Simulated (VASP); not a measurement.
Set up this calculation in VASP 6.6.1, as the native input.

- Task: single point
- Functional: PBE
- Potentials or basis: VASP PAW PBE potentials, release 64 (In_d, Ga_d, P)
- Cutoff: 520 eV
- k mesh: 6 × 6 × 2
- Occupations: gaussian, width 0.1 eV
- Spin: no spin polarisation
- Dipole correction: no
- Further INCAR settings: ALGO = Normal; EDIFF = 1e-07; NBANDS = 36

The structure of InGa2P3 lies in POSCAR:

```
InGa2P3
1.0
    3.9975187000      0.0000000000      0.0000000000
   -1.9987593000      3.4619527000      0.0000000000
    0.0000000000      0.0000000000      9.8396835000
In Ga P
1 2 3
Direct
    0.3333333000      0.6666667000      0.6650550000
    0.0000000000      0.0000000000      0.0064990000
    0.6666667000      0.3333333000      0.3261720000
    0.0000000000      0.0000000000      0.7651600000
    0.3333333000      0.6666667000      0.4036130000
    0.6666667000      0.3333333000      0.0835010000
```

The input as run:

INCAR

```
SYSTEM = InGa2P3
PREC = Accurate
ENCUT = 520
EDIFF = 1E-7
ISMEAR = 0
SIGMA = 0.1
LREAL = .FALSE.
LASPH = .TRUE.
NELM = 80
ALGO = Normal
ISIF = 2
LWAVE = .FALSE.
LCHARG = .FALSE.
GGA = PE
NBANDS = 36
```

KPOINTS

```
Automatic mesh
0
G
  6 6 2
  0 0 0
```

Potentials or basis: VASP PAW PBE potentials, release 64 (In_d, Ga_d, P).

Run with:

```console
$ cat potpaw_PBE.64/In_d/POTCAR potpaw_PBE.64/Ga_d/POTCAR potpaw_PBE.64/P/POTCAR > POTCAR
$ mpirun -np 1 vasp_std > vasp.out
```

It gave:

```json
{
  "Pressure": "0.0 GPa",
  "Largest force": "0.006 eV/Å",
  "Band gap on the k mesh": "0.77 eV"
}
```

Caveat: semilocal functionals underestimate gaps, and a narrow one can read as zero; spin-orbit coupling is left out, which moves the levels of the heavy elements.

It took 93 s on 1 thread of Intel Xeon 8481C (shared host), peak memory 0.29 GiB.
